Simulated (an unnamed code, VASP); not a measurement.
## RbGaAsO4: VASP beside the unnamed code

```
Rb Ga As O
1.0
     0.00000    4.23495    4.23495
     4.23495    0.00000    4.23495
     4.23495    4.23495    0.00000
Rb Ga As O
1 1 1 4
Direct
  0.00000 0.00000 0.00000
  0.75000 0.75000 0.75000
  0.50000 0.50000 0.50000
  0.13468 0.62177 0.62177
  0.62177 0.13468 0.62177
  0.62177 0.62177 0.13468
  0.62177 0.62177 0.62177
```

Alike in both runs: functional PBE; k mesh 8 × 8 × 8; occupations gaussian, width 0.1 eV; no spin polarisation.

The unnamed code relaxed the structure, and its values are those at the end. VASP's run is a single point on that final structure, the one shown.

|  | VASP | unnamed code |
| --- | --- | --- |
| version | VASP 6.6.1 | unnamed code |
| potentials or method | VASP PAW PBE potentials, release 64 (Rb_sv, Ga_d, As, O) | scalar-relativistic, plane waves, PAW |
| plane-wave cutoff (eV) | 520 | 420 |
| valence electrons in the cell | 51 | 61 |

The unnamed code gave:

| Quantity | Value |
| --- | --- |
| gap on the k mesh at the Fermi level (eV) | none |
| pressure (GPa) | 0.0 |
| rms of the force components (eV/Å) | 0.002 |

Question: Estimate VASP's values.

Answer: gap on the k mesh at the Fermi level (eV): none; pressure (GPa): 0.5; rms of the force components (eV/Å): 0.059.

A gap of «none» marks a metal or a gap that the smearing closes. VASP's potentials hold 51 valence electrons a cell and the unnamed code's 61, so a difference there can come from the potentials and not from the codes.

How long it took:

|  | VASP | unnamed code |
| --- | --- | --- |
| wall time | not given | 62 s |
| run on | 1 core | 1 thread |
| processor | virtual AMD Turin | Intel Xeon Platinum 8259CL (Skylake/Cascade Lake) |
| launch command | `mpirun -np 1 vasp_std > vasp.out` | `dft run input.yaml --threads 1 --pin off --max-ram 2048MiB --backend cpu --events-out ev --progress --plain --runs-dir out` |

Each time is that of a single run on a host shared with other jobs, which can slow it. The unnamed code's time covers its whole relaxation, of 4 steps. The unnamed code was a development build. These times show the scale of the cost.
